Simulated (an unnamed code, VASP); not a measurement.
# One calculation of Ga, two programs

```xyz
22
Lattice="4.5216 2.6106 5.6518 -4.5216 2.6106 5.6518 0.0000 -5.2211 5.6518" Properties=species:S:1:pos:R:3 pbc="T T T"
Ga    1.3663    0.7888    7.1678
Ga   -1.3663   -0.7888    9.7878
Ga    3.1654    1.8275    8.6812
Ga    2.3206    1.3398    4.5972
Ga   -3.1654   -1.8275    8.2743
Ga   -2.3206   -1.3398   12.3584
Ga    0.0000   -1.5777    7.1678
Ga    1.3663   -0.7888    9.7878
Ga    3.1654   -1.8275    8.2743
Ga   -2.3206    1.3398    4.5972
Ga    0.0000    2.6796   12.3584
Ga    0.0000    1.5777    9.7878
Ga   -2.2608   -1.3053    5.6518
Ga   -1.3663    0.7888    7.1678
Ga   -3.1654    1.8275    8.6812
Ga    0.0000    3.6551    8.2743
Ga    0.0000    2.6106    5.6518
Ga    0.0000   -2.6796    4.5972
Ga    2.3206   -1.3398   12.3584
Ga    0.0000    0.0000    0.0000
Ga    0.0000   -3.6551    8.6812
Ga    2.2608   -1.3053    5.6518
```

Alike in both runs: task single point; functional PBE; k mesh 3 × 3 × 3; occupations gaussian, width 0.1 eV; no spin polarisation.

|  | VASP | unnamed code |
| --- | --- | --- |
| version | VASP 6.6.1 | unnamed code |
| potentials or method | VASP PAW PBE potentials, release 64 (Ga_d) | scalar-relativistic, plane waves, PAW |
| plane-wave cutoff (eV) | 500 | 420 |
| valence electrons in the cell | 286 | 286 |

VASP gave:

| Property | Result |
| --- | --- |
| gap on the k mesh at the Fermi level (eV) | none |
| pressure (GPa) | 3.3 |
| traceless stress, the component that is largest in VASP (GPa) | -1.73 |
| rms of the force components (eV/Å) | 0.066 |

**Question.** Which values does the unnamed code return?

**Answer.** gap on the k mesh at the Fermi level (eV): none; pressure (GPa): 3.3; traceless stress, the component that is largest in VASP (GPa): -1.71; rms of the force components (eV/Å): 0.065.

Atom by atom the forces differ by 0.001 eV/Å (rms over components). A gap of «none» marks a metal or a gap that the smearing closes.
